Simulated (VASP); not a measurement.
# W (R-3m) in VASP: further runs

W is run at these levels: LDA; tasks: single point.

Everything below comes from runs of VASP 6.6.1. Logs are shortened: lines on timing, memory, paths and dates and some standing lists are left out, and cuts for length are marked.

**1. The cell of the first run**

It takes space group R-3m (No. 166, trigonal). The conventional cell has a = 3.536 Å, b = 3.536 Å, c = 4.787 Å, α = 90.00°, β = 90.00°, γ = 120.00°. W (site symmetry -3m) has 12 W at 2.59 to 3.54 Å within 3.6 Å.

**2. Single point, LDA (17.27 Å³/atom)**

Contents of INCAR:

```
  PREC = Accurate
  ENCUT = 520
  EDIFF = 1E-7
  ISMEAR = 0
  SIGMA = 0.15
  LREAL = F
  LASPH = T
  NELM = 60
  ALGO = Fast
  ISIF = 2
  LWAVE = F
  LCHARG = F
  NBANDS = 13
```

Contents of KPOINTS:

```
Automatic mesh
0
Gamma
  22 22 22
```

Contents of POSCAR:

```
W
1.0
   -0.7453718537      1.7546175935      1.7546175935
    1.7546175935     -0.7453718537      1.7546175935
    1.7546175935      1.7546175935     -0.7453718537
W
1
Direct
    0.0000000000      0.0000000000      0.0000000000
```

Potentials or basis: VASP PAW LDA potentials, release 64 (W_sv).

Started as:

```bash
$ cat potpaw_LDA.64/W_sv/POTCAR > POTCAR
$ mpirun -np 1 vasp_std > vasp.out
```

OUTCAR:

```text
PREC = Accurate
   ENCUT = 520
   EDIFF = 1E-7
   ISMEAR = 0
   LREAL = F
   LASPH = T
   NELM = 60
   ISIF = 2

 ion  position               nearest neighbor table
   1  0.000  0.000  0.000-

  LATTYP: Found a trigonal (rhomboedric) cell.
 ALAT       =     2.5909351592
 COS(alpha) =     0.0689708858

  Lattice vectors:

 A1 = (  -0.7453718537,   1.7546175935,   1.7546175935)
 A2 = (   1.7546175935,  -0.7453718537,   1.7546175935)
 A3 = (   1.7546175935,   1.7546175935,  -0.7453718537)

Analysis of symmetry for initial positions (statically):
=====================================================================
 Subroutine PRICEL returns:
 Original cell was already a primitive cell.

 Routine SETGRP: Setting up the symmetry group for a
 trigonal (rhombohedral) supercell.

 Subroutine GETGRP returns: Found 12 space group operations
 (whereof 12 operations were pure point group operations)
 out of a pool of 12 trial point group operations.

The static configuration has the point symmetry D_3d.

Analysis of symmetry for dynamics (positions and initial velocities):
=====================================================================
 Subroutine PRICEL returns:
 Original cell was already a primitive cell.

 Routine SETGRP: Setting up the symmetry group for a
 trigonal (rhombohedral) supercell.

 Subroutine GETGRP returns: Found 12 space group operations
 (whereof 12 operations were pure point group operations)
 out of a pool of 12 trial point group operations.

The dynamic configuration has the point symmetry D_3d.

 Subroutine INISYM returns: Found 12 space group operations
 (whereof 12 operations are pure point group operations),
 and found     1 'primitive' translations

----------------------------------------------------------------------------------------

                                     Primitive cell

  volume of cell :      17.2740

  direct lattice vectors                    reciprocal lattice vectors
    -0.745371854  1.754617593  1.754617593    -0.146063662  0.253938026  0.253938026
     1.754617593 -0.745371854  1.754617593     0.253938026 -0.146063662  0.253938026
     1.754617593  1.754617593 -0.745371854     0.253938026  0.253938026 -0.146063662

  length of vectors
     2.590935159  2.590935159  2.590935159     0.387690129  0.387690129  0.387690129

  position of ions in fractional coordinates (direct lattice)
     0.000000000  0.000000000  0.000000000

  ion indices of the primitive-cell ions
   primitive index   ion index
                 1           1

----------------------------------------------------------------------------------------

 KPOINTS: Automatic mesh

Automatic generation of k-mesh.
 Grid dimensions read from file:
 generate k-points for:   22   22   22

 Generating k-lattice:

  Cartesian coordinates                     Fractional coordinates (reciprocal lattice)
    -0.006639257  0.011542638  0.011542638     0.045454545 -0.000000000 -0.000000000
     0.011542638 -0.006639257  0.011542638    -0.000000000  0.045454545 -0.000000000
     0.011542638  0.011542638 -0.006639257    -0.000000000 -0.000000000  0.045454545

  Length of vectors
     0.017622279  0.017622279  0.017622279

  Shift w.r.t. Gamma in fractional coordinates (k-lattice)
     0.000000000  0.000000000  0.000000000

 Subroutine IBZKPT returns following result:
 ===========================================

 Found   1024 irreducible k-points:

 Following reciprocal coordinates:
            Coordinates               Weight
  0.000000  0.000000  0.000000      1.000000
  0.045455  0.000000  0.000000      6.000000
  0.090909  0.000000  0.000000      6.000000
  0.136364  0.000000 -0.000000      6.000000
  0.181818  0.000000  0.000000      6.000000
  0.227273  0.000000  0.000000      6.000000
[... 16 lines left out ...]
  0.500000  0.045455  0.000000     12.000000
 -0.454545  0.045455  0.000000     12.000000
 [... further k-points ...]
   k-points           NKPTS =   1024   k-points in BZ     NKDIM =   1024   number of bands    NBANDS=     13
   number of dos      NEDOS =    301   number of ions     NIONS =      1
   total plane-waves  NPLWV =   8000
   dimension x,y,z NGX =    20 NGY =   20 NGZ =   20
   dimension x,y,z NGXF=    40 NGYF=   40 NGZF=   40
   ions per type =               1
   NGX,Y,Z   is equivalent  to a cutoff of  12.83, 12.83, 12.83 a.u.
   NGXF,Y,Z  is equivalent  to a cutoff of  25.67, 25.67, 25.67 a.u.
 SYSTEM =  unknown system
   PREC   = accura    normal or accurate (medium, high low for compatibility)
   ISTART =      0    job   : 0-new  1-cont  2-samecut
   ICHARG =      2    charge: 1-file 2-atom 10-const
   ISPIN  =      1    spin polarized calculation?
   LNONCOLLINEAR =      F non collinear calculations
   LSORBIT =      F    spin-orbit coupling
   LASPH  =      T    aspherical Exc in radial PAW
   ENCUT  =  520.0 eV  38.22 Ry    6.18 a.u.   4.82  4.82  4.82*2*pi/ulx,y,z
   NELM   =     60;   NELMIN=  2; NELMDL= -5     # of ELM steps
   EDIFF  = 0.1E-06   stopping-criterion for ELM
   LREAL  =      F    real-space projection
   EDIFFG = 0.1E-05   stopping-criterion for IOM
   NSW    =      0    number of steps for IOM
   IBRION =     -1    ionic relax: 0-MD 1-quasi-New 2-CG
   NFREE  =      0    steps in history (QN), initial steepest desc. (CG)
   ISIF   =      2    stress and relaxation
   ISYM   =      2    0-nonsym 1-usesym 2-fastsym
   POTIM  = 0.5000    time-step for ionic-motion
   TEBEG  =    0.0;   TEEND  =   0.0 temperature during run
   PSTRESS=    0.0 pullay stress
   NELECT =      14.0000    total number of electrons
   NUPDOWN=      -1.0000    fix difference up-down
   EMIN   =  10.00;   EMAX   =-10.00  energy-range for DOS
   EFERMI =   0.00;   METHOD = LEGACY
   ISMEAR =     0;   SIGMA  =   0.15  broadening in eV -4-tet -1-fermi 0-gaus
   EFERMI_NEDOS =   21; number of points for ismear=-14 and -15
   IALGO  =     68    algorithm
   IMIX   =      4    mixing-type and parameters
     AMIX     =   0.40;   BMIX     =  1.00
     AMIX_MAG =   1.60;   BMIX_MAG =  1.00
  volume/ion in A,a.u.               =      17.27       116.57
  Fermi-wavevector in a.u.,A,eV,Ry     =   1.526347  2.884377 31.697961  2.329734
  Thomas-Fermi vector in A             =   2.634393
   LORBIT       =      0    0 simple, 1 ext, 2 COOP (PROOUT), +10 PAW based schemes
   GGA     = CA    functional components
   LHFCALC =     F    Hartree Fock is set to
   AEXX    =    0.0000 exact exchange contribution
   IVDW    =     0    specifies the selected vdW correction
   LEPSILON=     F    determine dielectric tensor
   LRPA    =     F    only Hartree local field effects (RPA)
 non-spin polarized calculation
 RMM-DIIS sequential band-by-band and
 Gauss-broadening in eV      SIGMA  =   0.15
  energy-cutoff  :      520.00
  volume of cell :       17.27
 maximum number of plane-waves:       483
   NGX =  9   NGY =  9   NGZ =  9

 number of electron      14.0000005 magnetization

 Free energy of the ion-electron system (eV)
  ---------------------------------------------------
  ext. energy  EPLUGINS =         0.00000000
  ---------------------------------------------------
  free energy    TOTEN  =       -12.72351085 eV

  energy without entropy =      -12.71471020  energy(sigma->0) =      -12.71911052

 E-fermi :  10.0126     XC(G=0): -13.2083

 val. band max:       10.0030660193   @ k =  -0.2727  -0.4545   0.1364
 cond. band min:      10.0171326743   @ k =   0.3636   0.3182   0.2273
 fundamental gap:      0.0140666550
 Fermi energy:        10.0126495256

 k-point     1 :       0.0000    0.0000    0.0000
  band No.  band energies     occupation
      1     -63.6469      2.00000
      2     -27.4621      2.00000
      3     -27.4621      2.00000
      4     -27.3191      2.00000
      5       1.1991      2.00000
      6       5.4574      2.00000
      7       5.4574      2.00000
      8      14.7763      0.00000
      9      14.7763      0.00000
     10      14.9986      0.00000
     11      24.2054      0.00000
     12      25.6269      0.00000
     13      25.6269      0.00000

 k-point     2 :       0.0455    0.0000    0.0000
  band No.  band energies     occupation
      1     -63.6445      2.00000
      2     -27.4844      2.00000
      3     -27.4593      2.00000
      4     -27.3276      2.00000
      5       1.2721      2.00000
      6       5.4755      2.00000
      7       5.5338      2.00000
      8      14.6530      0.00000
      9      14.7236      0.00000
     10      14.9379      0.00000
     11      24.2310      0.00000
     12      25.3719      0.00000
     13      25.8097      0.00000

 k-point     3 :       0.0909    0.0000    0.0000
  band No.  band energies     occupation
      1     -63.6373      2.00000
      2     -27.5639      2.00000
      3     -27.4514      2.00000
      4     -27.3374      2.00000
      5       1.4829      2.00000
      6       5.5286      2.00000
      7       5.7623      2.00000
      8      14.3133      0.00000
      9      14.4482      0.00000
     10      14.9038      0.00000
     11      23.8465      0.00000
     12      25.2499      0.00000
     13      26.3237      0.00000

 k-point     4 :       0.1364    0.0000   -0.0000
  band No.  band energies     occupation
      1     -63.6259      2.00000
      2     -27.7045      2.00000
      3     -27.4389      2.00000
      4     -27.3351      2.00000
      5       1.8090      2.00000
      6       5.6133      2.00000
      7       6.1385      2.00000
      8      13.8283      0.00000
      9      13.9918      0.00000
     10      14.9262      0.00000
     11      22.8568      0.00000
     12      25.7034      0.00000
     13      27.0868      0.00000

 k-point     5 :       0.1818    0.0000    0.0000
  band No.  band energies     occupation
      1     -63.6113      2.00000
      2     -27.8892      2.00000
      3     -27.4227      2.00000
      4     -27.3242      2.00000
      5       2.2187      2.00000
      6       5.7239      2.00000
      7       6.6476      2.00000
      8      13.2744      0.00000
      9      13.4667      0.00000
     10      14.9681      0.00000
     11      21.7597      0.00000
     12      26.3490      0.00000
     13      28.0024      0.00000
[... 257 lines left out ...]
 k-point    22 :       0.4545    0.0455    0.0000
  band No.  band energies     occupation
      1     -63.5246      2.00000
      2     -28.8912      2.00000
      3     -27.3454      2.00000
      4     -27.2505      2.00000
      5       4.7376      2.00000
      6       6.4601      2.00000
      7       8.9915      2.00000
      8      11.0298      0.00000
      9      11.5120      0.00000
     10      15.1472      0.00000
     11      19.7995      0.00000
     12      24.4008      0.00000
     13      28.8510      0.00000

 k-point    23 :       0.5000    0.0455    0.0000
  band No.  band energies     occupation
      1     -63.5220      2.00000
      2     -28.9200      2.00000
      3     -27.3431      2.00000
      4     -27.2481      2.00000
      5       4.8267      2.00000
      6       6.4761      2.00000
      7       9.0835      2.00000
      8      11.0176      0.00000
      9      11.3785      0.00000
     10      15.1470      0.00000
     11      19.9615      0.00000
     12      24.2504      0.00000
     13      28.4119      0.00000

 k-point    24 :      -0.4545    0.0455    0.0000
  band No.  band energies     occupation
      1     -63.5245      2.00000
      2     -28.8927      2.00000
      3     -27.3465      2.00000
      4     -27.2509      2.00000
      5       4.7417      2.00000
      6       6.4518      2.00000
      7       9.1614      2.00000
      8      11.1023      0.00000
      9      11.3127      0.00000
     10      15.1299      0.00000
     11      19.8177      0.00000
     12      24.3195      0.00000
     13      28.4122      0.00000

 [... further k-points ...]

------------------------ aborting loop because EDIFF is reached ----------------------------------------

  FORCE on cell =-STRESS in cart. coord.  units (eV):
  Direction    XX          YY          ZZ          XY          YZ          ZX
  --------------------------------------------------------------------------------------
  -------------------------------------------------------------------------------------
  Total        0.2365300      0.2365300      0.2365300      0.7436926      0.7436926      0.7436926
  in kB       21.9383486     21.9383486     21.9383486     68.9780802     68.9780802     68.9780802
  external PRESSURE =      21.9383486 kB  Pullay stress =       0.0000000 kB

 VOLUME and BASIS-vectors are now :
 -----------------------------------------------------------------------------
  energy-cutoff  :      520.00
  volume of cell :       17.27
      direct lattice vectors                 reciprocal lattice vectors
    -0.745371854  1.754617593  1.754617593    -0.146063662  0.253938026  0.253938026
     1.754617593 -0.745371854  1.754617593     0.253938026 -0.146063662  0.253938026
     1.754617593  1.754617593 -0.745371854     0.253938026  0.253938026 -0.146063662

 POSITION                                       TOTAL-FORCE (eV/Angst)
 -----------------------------------------------------------------------------------
      0.00000      0.00000      0.00000         0.000000      0.000000      0.000000
 -----------------------------------------------------------------------------------
    total drift:                                0.000000     -0.000000     -0.000000

  FREE ENERGIE OF THE ION-ELECTRON SYSTEM (eV)
  ---------------------------------------------------
  free  energy   TOTEN  =       -12.7235108530 eV

  energy  without entropy=      -12.7147101969  energy(sigma->0) =      -12.71911052
```

Wall time 2 min (1 thread of Intel Xeon 6975P-C, shared host); peak memory 0.31 GiB.

Results:

```
Free energy            : -12.7235 eV
Pressure               : 2.2 GPa
Band gap on the k mesh : zero (bands 7 and 8 overlap by 2.82 eV)
```

Levels at points of the mesh, in eV from the Fermi level:
| k point | band 4 | band 5 | band 6 | band 7 | band 8 | band 9 | band 10 | band 11 |
| --- | --- | --- | --- | --- | --- | --- | --- | --- |
| (0.00, 0.00, 0.00) | -37.33 | -8.81 | -4.56 | -4.56 | 4.76 | 4.76 | 4.99 | 14.19 |
| (0.50, 0.00, 0.00) | -37.25 | -5.27 | -3.60 | -0.60 | 0.89 | 1.18 | 5.23 | 9.95 |
| (0.50, 0.50, 0.00) | -37.17 | -5.97 | -3.17 | 1.69 | 1.96 | 4.45 | 5.90 | 7.88 |
| (0.50, 0.50, 0.50) | -38.47 | -4.81 | -3.90 | -3.90 | 7.15 | 8.14 | 8.14 | 10.86 |

Caveat: spin-orbit coupling is left out, which moves the levels of the heavy elements.

**3. Single point, LDA (17.27 Å³/atom)**

Contents of INCAR:

```
SYSTEM = W
  PREC = Accurate
  ENCUT = 520
  EDIFF = 1E-6
  ISMEAR = 0
  SIGMA = 0.15
  LREAL = .FALSE.
  LASPH = .TRUE.
  NELM = 80
  ALGO = Fast
  ISIF = 2
  LWAVE = .FALSE.
  LCHARG = .TRUE.
  GGA = CA
  LELF = .TRUE.
  LVHAR = .TRUE.
  NBANDS = 13
```

Contents of KPOINTS:

```
Automatic mesh
0
G
  22 22 22
  0 0 0
```

Contents of POSCAR:

```
W
1.0
   -1.8440849013      1.6354299915      1.6354299915
    1.6354299915     -1.8440849013      1.6354299915
    1.6354299915      1.6354299915     -1.8440849013
W
1
Direct
    0.0000000000      0.0000000000      0.0000000000
```

Potentials or basis: VASP PAW LDA potentials, release 64 (W_sv).

Started as:

```bash
$ cat potpaw_LDA.64/W_sv/POTCAR > POTCAR
$ mpirun -np 1 vasp_std > vasp.out
```

Run time: 1.9 min. Hardware: 1 thread of Intel Xeon 6975P-C, shared host; peak memory 0.31 GiB.

Results (log left out):

```
Free energy            : -13.5281 eV
Pressure               : -18.5 GPa
Band gap on the k mesh : zero (bands 7 and 8 overlap by 4.28 eV)
```

Stress tensor (GPa, compression positive):
```
-18.55  22.11  22.11
 22.11 -18.55  22.11
 22.11  22.11 -18.55
```

Levels at points of the mesh, in eV from the Fermi level:
```csv
k point,band 5,band 6,band 7,band 8,band 9,band 10
"(0.00, 0.00, 0.00)",-9.06,-3.35,-0.99,-0.99,3.16,3.16
"(0.50, 0.00, 0.00)",-5.62,-3.07,1.18,1.44,1.77,5.11
"(0.50, 0.50, 0.00)",-6.00,-4.06,-0.38,3.37,3.48,4.88
"(0.50, 0.50, 0.50)",-5.34,-5.34,3.29,3.29,6.21,7.36
```

Caveat: the cell stands under tension; spin-orbit coupling is left out, which moves the levels of the heavy elements.

**4. Single point, LDA (17.27 Å³/atom)**

Contents of INCAR:

```
PREC     = Accurate       # precision mode
ENCUT    = 520            # plane-wave cutoff, eV
EDIFF    = 1E-7           # SCF threshold, eV
ISMEAR   = 0              # smearing method
SIGMA    = 0.15           # smearing width, eV
LREAL    = False          # projectors in reciprocal space
LASPH    = True           # aspherical terms in the spheres
NELM     = 100            # most SCF steps
ALGO     = Fast           # electronic algorithm
ISIF     = 2              # what is computed and relaxed
LWAVE    = False          # write WAVECAR
LCHARG   = True           # write CHGCAR
GGA      = CA             # functional
LELF     = True           # ELF
LVHAR    = True         
NBANDS   = 13             # bands
```

Contents of KPOINTS:

```
Automatic mesh
0
Gamma
  22 22 22
```

Contents of POSCAR:

```
W
1.0
   -0.9734572449      1.6974516034      1.6974516034
    1.6974516034     -0.9734572449      1.6974516034
    1.6974516034      1.6974516034     -0.9734572449
W
1
Direct
    0.0000000000      0.0000000000      0.0000000000
```

Started as:

```bash
$ cat potpaw_LDA.64/W_sv/POTCAR > POTCAR
$ mpirun -np 1 vasp_std > vasp.out
```

Run time: 1.9 min. Hardware: 1 thread of Intel Xeon 6975P-C, shared host; peak memory 0.31 GiB.

The run converged. Its results:

```
Free energy            : -12.7178 eV
Pressure               : 2.3 GPa
Band gap on the k mesh : zero (bands 7 and 8 overlap by 2.91 eV)
```

Stress tensor (GPa, compression positive):
```
 2.33 -6.41 -6.41
-6.41  2.33 -6.41
-6.41 -6.41  2.33
```

Levels at points of the mesh, in eV from the Fermi level:
| k point | band 3 | band 4 | band 5 | band 6 | band 7 | band 8 | band 9 | band 10 | band 11 | band 12 |
| --- | --- | --- | --- | --- | --- | --- | --- | --- | --- | --- |
| (0.00, 0.00, 0.00) | -37.38 | -37.38 | -8.81 | -4.56 | -4.56 | 4.62 | 4.96 | 4.96 | 14.59 | 14.59 |
| (0.50, 0.00, 0.00) | -37.34 | -37.24 | -5.27 | -3.61 | -0.60 | 0.90 | 1.16 | 5.28 | 9.95 | 14.07 |
| (0.50, 0.50, 0.00) | -38.67 | -37.16 | -5.97 | -3.12 | 1.58 | 1.99 | 4.42 | 5.92 | 7.89 | 14.60 |
| (0.50, 0.50, 0.50) | -38.59 | -38.43 | -4.55 | -4.55 | -3.51 | 7.24 | 8.16 | 8.16 | 11.54 | 11.54 |

Caveat: spin-orbit coupling is left out, which moves the levels of the heavy elements.

**5. Overview**

```tsv
cell	further INCAR settings	gap on the mesh (eV)	pressure (GPa)
a = 2.591 Å, angles 86.0°, 1 atom	ALGO = Fast; EDIFF = 1e-07; NBANDS = 13	none	2.2
a = 2.958 Å, angles 112.6°, 1 atom	ALGO = Fast; EDIFF = 1e-06; NBANDS = 13	none	-18.5
a = 2.590 Å, angles 93.6°, 1 atom	ALGO = Fast; EDIFF = 1e-07; NBANDS = 13	none	2.3
```

Alike in all rows: task single point; level LDA; potentials or basis VASP PAW LDA potentials, release 64 (W_sv); no spin polarisation; k mesh 22 × 22 × 22; cutoff (eV) 520; smearing gaussian 0.15 eV.

Caveats: spin-orbit coupling is left out, which moves the levels of the heavy elements; the cell stands under tension (at least some runs).

Total energies depend on the potentials used, so only differences within one code and one set of settings carry meaning.
